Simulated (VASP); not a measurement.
# Ni (Fm-3m) in VASP: a series of runs

Ni is run at these levels: PBEsol; tasks: single point.

Program: VASP 6.6.1. These are calculated values, not measurements. Logs are shortened: lines on timing, memory, paths and dates and some standing lists are left out, and cuts for length are marked.

### Step 1. The cell of the first run

Symmetry: Fm-3m, No. 225, cubic system. The conventional cell has a = 3.463 Å, b = 3.463 Å, c = 3.463 Å, α = 90.00°, β = 90.00°, γ = 90.00°. Within 3.2 Å of Ni (site symmetry m-3m) lie 12 Ni at 2.45 Å.

### Step 2. Single point, PBEsol

Contents of INCAR:

```
SYSTEM = Ni
PREC = Accurate ; ENCUT = 520
EDIFF = 1E-6 ; ISMEAR = 0
SIGMA = 0.05 ; LREAL = .False.
LASPH = .True. ; NELM = 100
ALGO = Normal ; ISIF = 2
LWAVE = .False. ; LCHARG = .True.
GGA = PS ; LELF = .True.
LVHAR = .True. ; NBANDS = 11
```

Contents of KPOINTS:

```
regular mesh
0
Gamma
  20 20 20
  0 0 0
```

Contents of POSCAR:

```
Ni
1.0
    0.0000000000      1.7315663749      1.7315663749
    1.7315663749      0.0000000000      1.7315663749
    1.7315663749      1.7315663749      0.0000000000
Ni
1
Direct
    0.0000000000      0.0000000000      0.0000000000
```

Potentials or basis: VASP PAW PBE potentials, release 64 (Ni).

Started as:

```console
> cat potpaw_PBE.64/Ni/POTCAR > POTCAR
> mpirun -np 1 vasp_std > vasp.out
```

OUTCAR:

```text
SYSTEM = Ni
   PREC = Accurate
   ENCUT = 520
   EDIFF = 1E-6
   ISMEAR = 0
   LREAL = .False.
   LASPH = .True.
   NELM = 100
   ISIF = 2
   GGA = PS

 ion  position               nearest neighbor table
   1  0.000  0.000  0.000-

  LATTYP: Found a face centered cubic cell.
 ALAT       =     3.4631327498

  Lattice vectors:

 A1 = (   0.0000000000,   1.7315663749,   1.7315663749)
 A2 = (   1.7315663749,   0.0000000000,   1.7315663749)
 A3 = (   1.7315663749,   1.7315663749,   0.0000000000)

Analysis of symmetry for initial positions (statically):
=====================================================================
 Subroutine PRICEL returns:
 Original cell was already a primitive cell.

 Routine SETGRP: Setting up the symmetry group for a
 face centered cubic supercell.

 Subroutine GETGRP returns: Found 48 space group operations
 (whereof 48 operations were pure point group operations)
 out of a pool of 48 trial point group operations.

The static configuration has the point symmetry O_h .

Analysis of symmetry for dynamics (positions and initial velocities):
=====================================================================
 Subroutine PRICEL returns:
 Original cell was already a primitive cell.

 Routine SETGRP: Setting up the symmetry group for a
 face centered cubic supercell.

 Subroutine GETGRP returns: Found 48 space group operations
 (whereof 48 operations were pure point group operations)
 out of a pool of 48 trial point group operations.

The dynamic configuration has the point symmetry O_h .

 Subroutine INISYM returns: Found 48 space group operations
 (whereof 48 operations are pure point group operations),
 and found     1 'primitive' translations

----------------------------------------------------------------------------------------

                                     Primitive cell

  volume of cell :      10.3836

  direct lattice vectors                    reciprocal lattice vectors
     0.000000000  1.731566375  1.731566375    -0.288755896  0.288755896  0.288755896
     1.731566375  0.000000000  1.731566375     0.288755896 -0.288755896  0.288755896
     1.731566375  1.731566375  0.000000000     0.288755896  0.288755896 -0.288755896

  length of vectors
     2.448804652  2.448804652  2.448804652     0.500139883  0.500139883  0.500139883

  position of ions in fractional coordinates (direct lattice)
     0.000000000  0.000000000  0.000000000

  ion indices of the primitive-cell ions
   primitive index   ion index
                 1           1

----------------------------------------------------------------------------------------

 KPOINTS: regular mesh

Automatic generation of k-mesh.
 Grid dimensions read from file:
 generate k-points for:   20   20   20

 Generating k-lattice:

  Cartesian coordinates                     Fractional coordinates (reciprocal lattice)
    -0.014437795  0.014437795  0.014437795     0.050000000  0.000000000  0.000000000
     0.014437795 -0.014437795  0.014437795     0.000000000  0.050000000  0.000000000
     0.014437795  0.014437795 -0.014437795     0.000000000  0.000000000  0.050000000

  Length of vectors
     0.025006994  0.025006994  0.025006994

  Shift w.r.t. Gamma in fractional coordinates (k-lattice)
     0.000000000  0.000000000  0.000000000

 Subroutine IBZKPT returns following result:
 ===========================================

 Found    256 irreducible k-points:

 Following reciprocal coordinates:
            Coordinates               Weight
  0.000000  0.000000  0.000000      1.000000
  0.050000  0.000000  0.000000      8.000000
  0.100000  0.000000  0.000000      8.000000
  0.150000  0.000000  0.000000      8.000000
  0.200000  0.000000  0.000000      8.000000
  0.250000  0.000000  0.000000      8.000000
[... 16 lines left out ...]
 -0.400000  0.050000  0.000000     24.000000
 -0.350000  0.050000  0.000000     24.000000
 [... further k-points ...]
   k-points           NKPTS =    256   k-points in BZ     NKDIM =    256   number of bands    NBANDS=     11
   number of dos      NEDOS =    301   number of ions     NIONS =      1
   total plane-waves  NPLWV =   5832
   dimension x,y,z NGX =    18 NGY =   18 NGZ =   18
   dimension x,y,z NGXF=    36 NGYF=   36 NGZF=   36
   ions per type =               1
   NGX,Y,Z   is equivalent  to a cutoff of  12.22, 12.22, 12.22 a.u.
   NGXF,Y,Z  is equivalent  to a cutoff of  24.44, 24.44, 24.44 a.u.
 SYSTEM =  Ni
   PREC   = accura    normal or accurate (medium, high low for compatibility)
   ISTART =      0    job   : 0-new  1-cont  2-samecut
   ICHARG =      2    charge: 1-file 2-atom 10-const
   ISPIN  =      1    spin polarized calculation?
   LNONCOLLINEAR =      F non collinear calculations
   LSORBIT =      F    spin-orbit coupling
   LASPH  =      T    aspherical Exc in radial PAW
   ENCUT  =  520.0 eV  38.22 Ry    6.18 a.u.   4.55  4.55  4.55*2*pi/ulx,y,z
   NELM   =    100;   NELMIN=  2; NELMDL= -5     # of ELM steps
   EDIFF  = 0.1E-05   stopping-criterion for ELM
   LREAL  =      F    real-space projection
   EDIFFG = 0.1E-04   stopping-criterion for IOM
   NSW    =      0    number of steps for IOM
   IBRION =     -1    ionic relax: 0-MD 1-quasi-New 2-CG
   NFREE  =      0    steps in history (QN), initial steepest desc. (CG)
   ISIF   =      2    stress and relaxation
   ISYM   =      2    0-nonsym 1-usesym 2-fastsym
   POTIM  = 0.5000    time-step for ionic-motion
   TEBEG  =    0.0;   TEEND  =   0.0 temperature during run
   PSTRESS=    0.0 pullay stress
   NELECT =      10.0000    total number of electrons
   NUPDOWN=      -1.0000    fix difference up-down
   EMIN   =  10.00;   EMAX   =-10.00  energy-range for DOS
   EFERMI =   0.00;   METHOD = LEGACY
   ISMEAR =     0;   SIGMA  =   0.05  broadening in eV -4-tet -1-fermi 0-gaus
   EFERMI_NEDOS =   21; number of points for ismear=-14 and -15
   IALGO  =     38    algorithm
   IMIX   =      4    mixing-type and parameters
     AMIX     =   0.40;   BMIX     =  1.00
     AMIX_MAG =   1.60;   BMIX_MAG =  1.00
  volume/ion in A,a.u.               =      10.38        70.07
  Fermi-wavevector in a.u.,A,eV,Ry     =   1.616686  3.055094 35.561190  2.613674
  Thomas-Fermi vector in A             =   2.711232
   LORBIT       =      0    0 simple, 1 ext, 2 COOP (PROOUT), +10 PAW based schemes
   GGA     = PS    functional components
   LHFCALC =     F    Hartree Fock is set to
   AEXX    =    0.0000 exact exchange contribution
   IVDW    =     0    specifies the selected vdW correction
   LEPSILON=     F    determine dielectric tensor
   LRPA    =     F    only Hartree local field effects (RPA)
 non-spin polarized calculation
 Gauss-broadening in eV      SIGMA  =   0.05
  energy-cutoff  :      520.00
  volume of cell :       10.38
 maximum number of plane-waves:       295
   NGX =  9   NGY =  9   NGZ =  9

 number of electron      10.0000000 magnetization

 number of electron       9.9999994 magnetization

 Free energy of the ion-electron system (eV)
  ---------------------------------------------------
  ext. energy  EPLUGINS =         0.00000000
  ---------------------------------------------------
  free energy    TOTEN  =        -6.08669024 eV

  energy without entropy =       -6.08180177  energy(sigma->0) =       -6.08424601

 E-fermi :   9.6660     XC(G=0): -13.7138

 val. band max:        9.6656294374   @ k =  -0.4500   0.2500   0.0500
 cond. band min:       9.6661742782   @ k =   0.4500   0.1000   0.0000
 fundamental gap:      0.0005448408
 Fermi energy:         9.6660273547

 k-point     1 :       0.0000    0.0000    0.0000
  band No.  band energies     occupation
      1       0.4672      2.00000
      2       7.6878      2.00000
      3       7.6878      2.00000
      4       7.6878      2.00000
      5       8.8889      2.00000
      6       8.8889      2.00000
      7      33.8991      0.00000
      8      38.1620      0.00000
      9      38.1620      0.00000
     10      38.1620      0.00000
     11      41.3066      0.00000

 k-point     2 :       0.0500    0.0000    0.0000
  band No.  band energies     occupation
      1       0.5688      2.00000
      2       7.6584      2.00000
      3       7.7120      2.00000
      4       7.7120      2.00000
      5       8.8781      2.00000
      6       8.8781      2.00000
      7      33.6453      0.00000
      8      36.7678      0.00000
      9      37.9357      0.00000
     10      37.9357      0.00000
     11      41.6426      0.00000

 k-point     3 :       0.1000    0.0000    0.0000
  band No.  band energies     occupation
      1       0.8699      2.00000
      2       7.5765      2.00000
      3       7.7771      2.00000
      4       7.7771      2.00000
      5       8.8532      2.00000
      6       8.8532      2.00000
      7      32.3368      0.00000
      8      35.3718      0.00000
      9      37.4518      0.00000
     10      37.4518      0.00000
     11      42.3838      0.00000

 k-point     4 :       0.1500    0.0000    0.0000
  band No.  band energies     occupation
      1       1.3588      2.00000
      2       7.4616      2.00000
      3       7.8581      2.00000
      4       7.8581      2.00000
      5       8.8384      2.00000
      6       8.8384      2.00000
      7      29.9670      0.00000
      8      34.8723      0.00000
      9      36.9365      0.00000
     10      36.9365      0.00000
     11      42.2855      0.00000

 k-point     5 :       0.2000    0.0000    0.0000
  band No.  band energies     occupation
      1       2.0120      2.00000
      2       7.3464      2.00000
      3       7.9134      2.00000
      4       7.9134      2.00000
      5       8.8731      2.00000
      6       8.8731      2.00000
      7      27.3710      0.00000
      8      34.5070      0.00000
      9      36.4770      0.00000
     10      36.4770      0.00000
     11      42.3926      0.00000
[... 211 lines left out ...]
 k-point    21 :       0.5000    0.0500    0.0000
  band No.  band energies     occupation
      1       5.0230      2.00000
      2       7.5962      2.00000
      3       7.6892      2.00000
      4       8.8392      2.00000
      5       9.6743      0.81483
      6      10.2834      0.00000
      7      16.1460      0.00000
      8      31.9436      0.00000
      9      34.4645      0.00000
     10      34.5638      0.00000
     11      39.1556      0.00000

 k-point    22 :      -0.4500    0.0500    0.0000
  band No.  band energies     occupation
      1       5.0064      2.00000
      2       7.6076      2.00000
      3       7.6900      2.00000
      4       8.7844      2.00000
      5       9.6206      1.80071
      6      10.2309      0.00000
      7      16.3566      0.00000
      8      31.8685      0.00000
      9      34.2998      0.00000
     10      35.0270      0.00000
     11      38.7447      0.00000

 k-point    23 :      -0.4000    0.0500    0.0000
  band No.  band energies     occupation
      1       4.8680      2.00000
      2       7.6530      2.00000
      3       7.7240      2.00000
      4       8.3285      2.00000
      5       9.4923      2.00000
      6       9.9249      0.00000
      7      17.6257      0.00000
      8      31.8967      0.00000
      9      34.2990      0.00000
     10      35.7811      0.00000
     11      38.5150      0.00000

 k-point    24 :      -0.3500    0.0500    0.0000
  band No.  band energies     occupation
      1       4.5235      2.00000
      2       7.7164      2.00000
      3       7.7463      2.00000
      4       7.7862      2.00000
      5       9.3076      2.00000
      6       9.6582      1.17622
      7      19.4841      0.00000
      8      32.0202      0.00000
      9      34.5452      0.00000
     10      36.6524      0.00000
     11      38.5225      0.00000

 [... further k-points ...]

------------------------ aborting loop because EDIFF is reached ----------------------------------------

  FORCE on cell =-STRESS in cart. coord.  units (eV):
  Direction    XX          YY          ZZ          XY          YZ          ZX
  --------------------------------------------------------------------------------------
  -------------------------------------------------------------------------------------
  Total       -0.0938248     -0.0938248     -0.0938248      0.0000000      0.0000000     -0.0000000
  in kB      -14.4770752    -14.4770752    -14.4770752      0.0000000      0.0000000     -0.0000000
  external PRESSURE =     -14.4770752 kB  Pullay stress =       0.0000000 kB

 VOLUME and BASIS-vectors are now :
 -----------------------------------------------------------------------------
  energy-cutoff  :      520.00
  volume of cell :       10.38
      direct lattice vectors                 reciprocal lattice vectors
     0.000000000  1.731566375  1.731566375    -0.288755896  0.288755896  0.288755896
     1.731566375  0.000000000  1.731566375     0.288755896 -0.288755896  0.288755896
     1.731566375  1.731566375  0.000000000     0.288755896  0.288755896 -0.288755896

 POSITION                                       TOTAL-FORCE (eV/Angst)
 -----------------------------------------------------------------------------------
      0.00000      0.00000      0.00000         0.000000      0.000000      0.000000
 -----------------------------------------------------------------------------------
    total drift:                               -0.000000      0.000000      0.000000

  FREE ENERGIE OF THE ION-ELECTRON SYSTEM (eV)
  ---------------------------------------------------
  free  energy   TOTEN  =        -6.0866902387 eV

  energy  without entropy=       -6.0818017727  energy(sigma->0) =       -6.08424601
```

Wall time 19 s (1 thread of Intel Xeon Platinum 8259CL at 2.50GHz (Skylake/Cascade Lake), shared host); peak memory 0.14 GiB.

Results:

| Property | Result |
| --- | --- |
| Free energy | -6.0867 eV |
| Pressure | -1.4 GPa |
| Band gap on the k mesh | zero (band 5 reaches 9.86 eV, above the bottom of band 6 at 8.84 eV) |

Caveat: the PAW data sets were made with another functional, which shifts forces and pressure a little; the run has no spin polarisation. Spin polarisation is off, so any magnetic state and its effect on volume and gap are missing.

### Step 3. Single point, PBEsol, collinear spin, ferromagnetic start

This run uses another cell than the first one, of 10.17 Å³/atom, 0.979 times its volume.

Contents of INCAR:

```
  PREC = Accurate
  ENCUT = 520
  EDIFF = 1E-7
  ISMEAR = 0
  SIGMA = 0.05
  LREAL = False
  LASPH = True
  NELM = 150
  ALGO = Normal
  ISIF = 2
  LWAVE = False
  LCHARG = False
  ISPIN = 2
  MAGMOM = 0.75
  LORBIT = 11
  LMAXMIX = 4
  GGA = PS
  NBANDS = 15
```

Contents of KPOINTS:

```
Automatic mesh
0
Gamma
  20 20 20
```

Contents of POSCAR:

```
Ni
1.0
    0.0000000000      1.7196339475      1.7196339475
    1.7196339475      0.0000000000      1.7196339475
    1.7196339475      1.7196339475      0.0000000000
Ni
1
Direct
    0.0000000000      0.0000000000      0.0000000000
```

Potentials or basis: VASP PAW PBE potentials, release 64 (Ni).

Started as:

```console
> cat potpaw_PBE.64/Ni/POTCAR > POTCAR
> mpirun -np 1 vasp_std > vasp.out
```

Wall time 70 s (1 thread of Intel Xeon Platinum 8259CL at 2.50GHz (Skylake/Cascade Lake), shared host); peak memory 0.17 GiB.

Results (log left out):

```
Free energy                                           : -6.1337 eV
Pressure                                              : 4.8 GPa
Net moment                                            : 0.62 μB per cell
Site moments                                          : Ni +0.62 μB
Valence electrons inside the program's atomic spheres : Ni 9.44
```

Levels at points of the mesh, in eV from the Fermi level:
Spin up:
| k point | band 3 | band 4 | band 5 | band 6 | band 7 | band 8 |
| --- | --- | --- | --- | --- | --- | --- |
| (0.00, 0.00, 0.00) | -2.61 | -2.61 | -1.32 | -1.32 | 24.26 | 28.63 |
| (0.50, 0.00, 0.00) | -2.61 | -0.58 | -0.58 | -0.47 | 6.13 | 22.72 |
| (0.50, 0.50, 0.00) | -0.53 | -0.42 | -0.42 | 2.43 | 9.80 | 15.40 |
Spin down:
| k point | band 1 | band 2 | band 3 | band 4 | band 5 | band 6 | band 7 | band 8 | band 9 | band 10 |
| --- | --- | --- | --- | --- | --- | --- | --- | --- | --- | --- |
| (0.00, 0.00, 0.00) | -9.55 | -1.90 | -1.90 | -1.90 | -0.72 | -0.72 | 24.16 | 28.63 | 28.63 | 28.63 |
| (0.50, 0.00, 0.00) | -4.83 | -2.00 | -2.00 | -0.50 | 0.16 | 0.16 | 6.56 | 22.62 | 25.89 | 25.89 |
| (0.50, 0.50, 0.00) | -4.74 | -3.99 | 0.10 | 0.40 | 0.40 | 2.42 | 10.08 | 15.43 | 15.43 | 20.76 |

Caveat: the PAW data sets were made with another functional, which shifts forces and pressure a little.

[end of part 1 of 2]
